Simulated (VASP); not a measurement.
Wanted: the native input for a VASP 6.6.1 run.

* Task: single point
* Functional: PBE
* Dispersion: D3(BJ)
* Potentials or basis: VASP PAW PBE potentials, release 64 (B, N)
* Cutoff: 520 eV
* k mesh: 48 × 48 × 1
* Occupations: gaussian, width 0.05 eV
* Spin: no spin polarisation
* Dipole correction: yes
* Further INCAR settings: ALGO = Normal; EDIFF = 1e-06; NBANDS = 16; NELMDL = -8

The structure of BN lies in POSCAR:

```
BN
1.0
    2.5039917000      0.0000000000      0.0000000000
   -1.2519958500      2.1685204300      0.0000000000
    0.0000000000      0.0000000000     23.3305999855
B N
2 2
Direct
    0.6666666672      0.3333333328      0.4286216388
    0.3333333328      0.6666666656      0.5713783612
    0.3333333328      0.6666666656      0.4286216388
    0.6666666672      0.3333333328      0.5713783612
```

One way to write it, as run:

INCAR

```
SYSTEM = BN
PREC = Accurate
ENCUT = 520
EDIFF = 1E-6
ISMEAR = 0
SIGMA = 0.05
LREAL = .FALSE.
LASPH = .TRUE.
NELM = 120
ALGO = Normal
ISIF = 2
LWAVE = .FALSE.
LCHARG = .FALSE.
LDIPOL = .TRUE.
IDIPOL = 3
DIPOL = 0.5 0.5 0.500
GGA = PE
IVDW = 12
NBANDS = 16
GGA_COMPAT = .FALSE.
NELMDL = -8
```

KPOINTS

```
Automatic mesh
0
G
  48 48 1
  0 0 0
```

Potentials or basis: VASP PAW PBE potentials, release 64 (B, N).

The run is started by

```sh
$ cat potpaw_PBE.64/B/POTCAR potpaw_PBE.64/N/POTCAR > POTCAR
$ mpirun -np 1 vasp_std > vasp.out
```

It gave:

```yaml
Largest_force: 0.027 eV/Å
Band_gap_on_the_k_mesh: 4.48 eV (least direct gap 4.68 eV)
Dispersion_energy_per_atom: -0.106 eV
```

It took 18 min on 1 thread of Oxide Virtual Turin-like Processor, with other jobs on the host, peak memory 0.48 GiB.
